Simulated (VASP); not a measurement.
# MgS (F-43m) in VASP: settings compared

The runs below take MgS through relaxation of cell and atoms, single point, with PBEsol, r2SCAN.

Program: VASP 6.6.1. These are calculated values, not measurements. Logs are shortened: lines on timing, memory, paths and dates and some standing lists are left out, and cuts for length are marked.

### Step 1. The cell of the first run

It takes space group F-43m (No. 216, cubic). The conventional cell has a = 5.652 Å, b = 5.652 Å, c = 5.652 Å, α = 90.00°, β = 90.00°, γ = 90.00°. Mg (site symmetry -43m) has 4 S at 2.45 Å within 3.2 Å. S (site symmetry -43m) has 4 Mg at 2.45 Å within 3.2 Å.

### Step 2. Relaxation of cell and atoms, PBEsol, target pressure 1 GPa, at which the enthalpy is minimised

File INCAR:

```
ALGO     = Normal         # electronic algorithm
EDIFF    = 1E-7           # SCF threshold, eV
EDIFFG   = -0.001         # ionic threshold
ENCUT    = 600            # plane-wave cutoff, eV
GGA      = PS             # functional
GGA_COMPAT= F            
IBRION   = 2              # ionic algorithm
ISIF     = 3              # what is computed and relaxed
ISMEAR   = 0              # smearing method
LASPH    = T              # aspherical terms in the spheres
LCHARG   = F              # write CHGCAR
LREAL    = F              # projectors in reciprocal space
LWAVE    = F              # write WAVECAR
NELM     = 120            # most SCF steps
NELMIN   = 4            
NSW      = 80             # ionic steps
PREC     = Accurate       # precision mode
PSTRESS  = 10.0         
SIGMA    = 0.01           # smearing width, eV
```

File KPOINTS:

```
k-points
0
Gamma
  8 8 8
```

File POSCAR:

```
MgS
1.0
    0.0000000000      2.8258920370      2.8258920370
    2.8258920370      0.0000000000      2.8258920370
    2.8258920370      2.8258920370      0.0000000000
Mg S
1 1
Direct
    0.0000000000      0.0000000000      0.0000000000
    0.7500000000      0.7500000000      0.7500000000
```

Potentials or basis: VASP PAW PBE potentials, release 64 (Mg, S).

The run is started by

```
cat potpaw_PBE.64/Mg/POTCAR potpaw_PBE.64/S/POTCAR > POTCAR
mpirun -np 1 vasp_std > vasp.out
```

OUTCAR:

```text
EDIFF = 1E-7
   EDIFFG = -0.001
   ENCUT = 600
   GGA = PS
   IBRION = 2
   ISIF = 3
   ISMEAR = 0
   LASPH = T
   LREAL = F
   NELM = 120
   NELMIN = 4
   NSW = 80
   PREC = Accurate
   PSTRESS = 10.0

 ion  position               nearest neighbor table
   1  0.000  0.000  0.000-   2 2.45   2 2.45   2 2.45   2 2.45
   2  0.750  0.750  0.750-   1 2.45   1 2.45   1 2.45   1 2.45

  LATTYP: Found a face centered cubic cell.
 ALAT       =     5.6517840740

  Lattice vectors:

 A1 = (   0.0000000000,   2.8258920370,   2.8258920370)
 A2 = (   2.8258920370,   0.0000000000,   2.8258920370)
 A3 = (   2.8258920370,   2.8258920370,   0.0000000000)

Analysis of symmetry for initial positions (statically):
=====================================================================
 Subroutine PRICEL returns:
 Original cell was already a primitive cell.

 Routine SETGRP: Setting up the symmetry group for a
 face centered cubic supercell.

 Subroutine GETGRP returns: Found 24 space group operations
 (whereof 24 operations were pure point group operations)
 out of a pool of 48 trial point group operations.

The static configuration has the point symmetry T_d .

Analysis of symmetry for dynamics (positions and initial velocities):
=====================================================================
 Subroutine PRICEL returns:
 Original cell was already a primitive cell.

 Routine SETGRP: Setting up the symmetry group for a
 face centered cubic supercell.

 Subroutine GETGRP returns: Found 24 space group operations
 (whereof 24 operations were pure point group operations)
 out of a pool of 48 trial point group operations.

The dynamic configuration has the point symmetry T_d .

 Subroutine INISYM returns: Found 24 space group operations
 (whereof 24 operations are pure point group operations),
 and found     1 'primitive' translations

----------------------------------------------------------------------------------------

                                     Primitive cell

  volume of cell :      45.1333

  direct lattice vectors                    reciprocal lattice vectors
     0.000000000  2.825892037  2.825892037    -0.176935280  0.176935280  0.176935280
     2.825892037  0.000000000  2.825892037     0.176935280 -0.176935280  0.176935280
     2.825892037  2.825892037  0.000000000     0.176935280  0.176935280 -0.176935280

  length of vectors
     3.996414845  3.996414845  3.996414845     0.306460895  0.306460895  0.306460895

  position of ions in fractional coordinates (direct lattice)
     0.000000000  0.000000000  0.000000000
     0.750000000  0.750000000  0.750000000

  ion indices of the primitive-cell ions
   primitive index   ion index
                 1           1
                 2           2

----------------------------------------------------------------------------------------

 KPOINTS: k-points

Automatic generation of k-mesh.
 Grid dimensions read from file:
 generate k-points for:    8    8    8

 Generating k-lattice:

  Cartesian coordinates                     Fractional coordinates (reciprocal lattice)
    -0.022116910  0.022116910  0.022116910     0.125000000  0.000000000  0.000000000
     0.022116910 -0.022116910  0.022116910     0.000000000  0.125000000  0.000000000
     0.022116910  0.022116910 -0.022116910     0.000000000  0.000000000  0.125000000

  Length of vectors
     0.038307612  0.038307612  0.038307612

  Shift w.r.t. Gamma in fractional coordinates (k-lattice)
     0.000000000  0.000000000  0.000000000

 Subroutine IBZKPT returns following result:
 ===========================================

 Found     29 irreducible k-points:

 Following reciprocal coordinates:
            Coordinates               Weight
  0.000000  0.000000  0.000000      1.000000
  0.125000  0.000000  0.000000      8.000000
  0.250000  0.000000  0.000000      8.000000
  0.375000  0.000000  0.000000      8.000000
  0.500000  0.000000  0.000000      4.000000
  0.125000  0.125000  0.000000      6.000000
[... 16 lines left out ...]
  0.500000  0.250000  0.125000     48.000000
 -0.375000  0.250000  0.125000     24.000000
 [... further k-points ...]
   k-points           NKPTS =     29   k-points in BZ     NKDIM =     29   number of bands    NBANDS=      8
   number of dos      NEDOS =    301   number of ions     NIONS =      2
   total plane-waves  NPLWV =  32768
   dimension x,y,z NGX =    32 NGY =   32 NGZ =   32
   dimension x,y,z NGXF=    64 NGYF=   64 NGZF=   64
   ions per type =               1   1
   NGX,Y,Z   is equivalent  to a cutoff of  13.31, 13.31, 13.31 a.u.
   NGXF,Y,Z  is equivalent  to a cutoff of  26.62, 26.62, 26.62 a.u.
 SYSTEM =  unknown system
   PREC   = accura    normal or accurate (medium, high low for compatibility)
   ISTART =      0    job   : 0-new  1-cont  2-samecut
   ICHARG =      2    charge: 1-file 2-atom 10-const
   ISPIN  =      1    spin polarized calculation?
   LNONCOLLINEAR =      F non collinear calculations
   LSORBIT =      F    spin-orbit coupling
   LASPH  =      T    aspherical Exc in radial PAW
   ENCUT  =  600.0 eV  44.10 Ry    6.64 a.u.   7.98  7.98  7.98*2*pi/ulx,y,z
   NELM   =    120;   NELMIN=  4; NELMDL= -5     # of ELM steps
   EDIFF  = 0.1E-06   stopping-criterion for ELM
   LREAL  =      F    real-space projection
   EDIFFG = -.1E-02   stopping-criterion for IOM
   NSW    =     80    number of steps for IOM
   IBRION =      2    ionic relax: 0-MD 1-quasi-New 2-CG
   NFREE  =      1    steps in history (QN), initial steepest desc. (CG)
   ISIF   =      3    stress and relaxation
   ISYM   =      2    0-nonsym 1-usesym 2-fastsym
   POTIM  = 0.5000    time-step for ionic-motion
   TEBEG  =    0.0;   TEEND  =   0.0 temperature during run
   PSTRESS=   10.0 pullay stress
   NELECT =       8.0000    total number of electrons
   NUPDOWN=      -1.0000    fix difference up-down
   EMIN   =  10.00;   EMAX   =-10.00  energy-range for DOS
   EFERMI =   0.00;   METHOD = LEGACY
   ISMEAR =     0;   SIGMA  =   0.01  broadening in eV -4-tet -1-fermi 0-gaus
   EFERMI_NEDOS =   21; number of points for ismear=-14 and -15
   IALGO  =     38    algorithm
   IMIX   =      4    mixing-type and parameters
     AMIX     =   0.40;   BMIX     =  1.00
     AMIX_MAG =   1.60;   BMIX_MAG =  1.00
  volume/ion in A,a.u.               =      22.57       152.29
  Fermi-wavevector in a.u.,A,eV,Ry     =   0.919615  1.737820 11.506329  0.845691
  Thomas-Fermi vector in A             =   2.044828
   LORBIT       =      0    0 simple, 1 ext, 2 COOP (PROOUT), +10 PAW based schemes
   GGA     = PS    functional components
   LHFCALC =     F    Hartree Fock is set to
   AEXX    =    0.0000 exact exchange contribution
   IVDW    =     0    specifies the selected vdW correction
   LEPSILON=     F    determine dielectric tensor
   LRPA    =     F    only Hartree local field effects (RPA)
 conjugate gradient relaxation of ions
 non-spin polarized calculation
 Gauss-broadening in eV      SIGMA  =   0.01
  energy-cutoff  :      600.00
  volume of cell :       45.13
 maximum number of plane-waves:      1540
   NGX = 15   NGY = 15   NGZ = 15

--------------------------------------- Ionic step        1  -------------------------------------------

 number of electron       8.0000000 magnetization

 Free energy of the ion-electron system (eV)
  ---------------------------------------------------
  ext. energy  EPLUGINS =         0.00000000
  ---------------------------------------------------
  free energy    TOTEN  =        -8.91806445 eV

  energy without entropy =       -8.91806445  energy(sigma->0) =       -8.91806445

------------------------ aborting loop because EDIFF is reached ----------------------------------------

  FORCE on cell =-STRESS in cart. coord.  units (eV):
  Direction    XX          YY          ZZ          XY          YZ          ZX
  --------------------------------------------------------------------------------------
  -------------------------------------------------------------------------------------
  Total       -0.0185690     -0.0185690     -0.0185690      0.0000000     -0.0000000      0.0000000
  in kB       -0.6591790     -0.6591790     -0.6591790      0.0000000     -0.0000000      0.0000000
  external PRESSURE =     -10.6591790 kB  Pullay stress =      10.0000000 kB
[... 61 lines left out ...]
  enthalpy is  TOTEN    =        -8.6389010800 eV   P V=        0.2756228040

--------------------------------------- Ionic step        3  -------------------------------------------

 number of electron       7.9999999 magnetization

 Free energy of the ion-electron system (eV)
  ---------------------------------------------------
  ext. energy  EPLUGINS =         0.00000000
  ---------------------------------------------------
  free energy    TOTEN  =        -8.91580088 eV

  energy without entropy =       -8.91580088  energy(sigma->0) =       -8.91580088

 E-fermi :   1.2338     XC(G=0):  -8.6661

 val. band max:        1.1464709669   @ k =   0.0000   0.0000   0.0000
 cond. band min:       4.5556960171   @ k =   0.0000   0.0000   0.0000
 fundamental gap:      3.4092250502
 Fermi energy:         1.2337507317

 k-point     1 :       0.0000    0.0000    0.0000
  band No.  band energies     occupation
      1     -10.2006      2.00000
      2       1.1465      2.00000
      3       1.1465      2.00000
      4       1.1465      2.00000
      5       4.5557      0.00000
      6       9.0779      0.00000
      7       9.0779      0.00000
      8       9.0779      0.00000
[... 243 lines left out ...]
 k-point    24 :      -0.3750    0.2500    0.1250
  band No.  band energies     occupation
      1      -9.3532      2.00000
      2      -1.7469      2.00000
      3      -0.2083      2.00000
      4       0.4702      2.00000
      5       7.0999      0.00000
      6       7.6028      0.00000
      7       9.9223      0.00000
      8       9.9654      0.00000

 [... further k-points ...]

------------------------ aborting loop because EDIFF is reached ----------------------------------------

  FORCE on cell =-STRESS in cart. coord.  units (eV):
  Direction    XX          YY          ZZ          XY          YZ          ZX
  --------------------------------------------------------------------------------------
  -------------------------------------------------------------------------------------
  Total        0.2769577      0.2769577      0.2769577      0.0000000     -0.0000000     -0.0000000
  in kB       10.0073382     10.0073382     10.0073382      0.0000000     -0.0000000     -0.0000000
  external PRESSURE =       0.0073382 kB  Pullay stress =      10.0000000 kB
[... 17 lines left out ...]
  FREE ENERGIE OF THE ION-ELECTRON SYSTEM (eV)
  ---------------------------------------------------
  free  energy   TOTEN  =        -8.9158008843 eV

  energy  without entropy=       -8.9158008843  energy(sigma->0) =       -8.91580088

  enthalpy is  TOTEN    =        -8.6390462751 eV   P V=        0.2767546092

 reached required accuracy - stopping structural energy minimisation
```

Run time: 35 s. Hardware: 1 thread of Intel Xeon 8481C, shared host; peak memory 0.19 GiB.

Results:

| Item | Value |
| --- | --- |
| Free energy | -8.9158 eV |
| Relaxed volume | 22.17 Å³/atom |
| Relaxed cell | a = 3.973 Å, b = 3.973 Å, c = 3.973 Å, α = 60.00°, β = 60.00°, γ = 60.00° |
| Space group after relaxing (to 0.1 Å) | F-43m (No. 216) |
| Energy change on relaxing (the run minimises the enthalpy) | +1.1 meV/atom |
| Ionic steps | 3 |
| Pressure after relaxing | 1.0 GPa |
| Band gap on the k mesh | 3.41 eV |

The path:
| step | energy change (eV) | largest force (eV/Å) | pressure (GPa) | volume (Å³) |
| --- | --- | --- | --- | --- |
| 1 | 0.0000 | 0.0000 | -0.07 | 45.13 |
| 2 | 0.0035 | 0.0000 | 1.26 | 44.16 |
| 3 | 0.0023 | 0.0000 | 1.00 | 44.34 |

Final structure:
```
CELL_PARAMETERS angstrom
0.00000 2.80926 2.80926
2.80926 0.00000 2.80926
2.80926 2.80926 0.00000
ATOMIC_POSITIONS crystal
Mg 0.00000 0.00000 0.00000
S 0.75000 0.75000 0.75000
```

Caveat: the cell is relaxed towards a set pressure, so the run minimises the enthalpy, not the energy; the PAW data sets were made with another functional, which shifts forces and pressure a little. A k mesh can miss the band edges.

(Continued in part 2 of 2.)
